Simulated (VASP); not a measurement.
Here is a VASP 6.6.1 calculation.

File INCAR:

```
SYSTEM = Y2SiSb2
ALGO     = Normal         ! electronic algorithm
EDIFF    = 1E-6           ! SCF threshold, eV
ENCUT    = 400            ! plane-wave cutoff, eV
GGA      = PS             ! functional
GGA_COMPAT= .FALSE.      
ISIF     = 2              ! what is computed and relaxed
ISMEAR   = 0              ! smearing method
LASPH    = .TRUE.         ! aspherical terms in the spheres
LCHARG   = .FALSE.        ! write CHGCAR
LMAXMIX  = 4              ! l up to which the mixer works
LORBIT   = 11             ! projections on sites
LORBMOM  = .TRUE.       
LREAL    = .FALSE.        ! projectors in reciprocal space
LSORBIT  = .TRUE.         ! spin-orbit coupling
LWAVE    = .FALSE.        ! write WAVECAR
MAGMOM   = 0 0 0 0 0 0 0 0 0 0 0 0 0 0 0 ! initial moments
NBANDS   = 51             ! bands
NELM     = 200            ! most SCF steps
PREC     = Accurate       ! precision mode
SIGMA    = 0.1            ! smearing width, eV
```

Contents of KPOINTS:

```
k-points
0
G
  2 4 4
  0 0 0
```

Contents of POSCAR:

```
Y2SiSb2
1.0
   -3.3782670000      6.5105620000      3.2009260000
    3.2445280000     -0.0905650000      3.2483170000
    3.1963810000      3.1855470000     -0.0424180000
Sb Y Si
2 2 1
Direct
    0.0188455645      1.0271601165     -0.0095024372
    0.4931458457      0.4942413767      1.0053521002
    0.2476188917      0.7396058946      0.5365917568
    0.7516094438      0.2359452848      0.5107805665
    0.6309739566      0.8474799459      0.2712871468
```

Potentials or basis: VASP PAW PBE potentials, release 64 (Sb, Y_sv, Si).

The run is started by

```console
$ cat potpaw_PBE.64/Sb/POTCAR potpaw_PBE.64/Y_sv/POTCAR potpaw_PBE.64/Si/POTCAR > POTCAR
$ mpirun -np 1 vasp_ncl > vasp.out
```

(1) Predict the net moment.

(2) Predict the largest force.

(3) Estimate the pressure.

## Answers

(1) 0.00 μB per cell.

(2) 1.123 eV/Å.

(3) -1.1 GPa.

Caveat: the k points lie up to 0.42 Å⁻¹ apart; the PAW data sets were made with another functional, which shifts forces and pressure a little.

Timing: the PBEsol single point with spin-orbit coupling behind this (5 atoms in its input) took 4.3 min of wall time on one MPI rank of AMD EPYC 7R13 (Zen 3). The host was shared, so the time is rough.
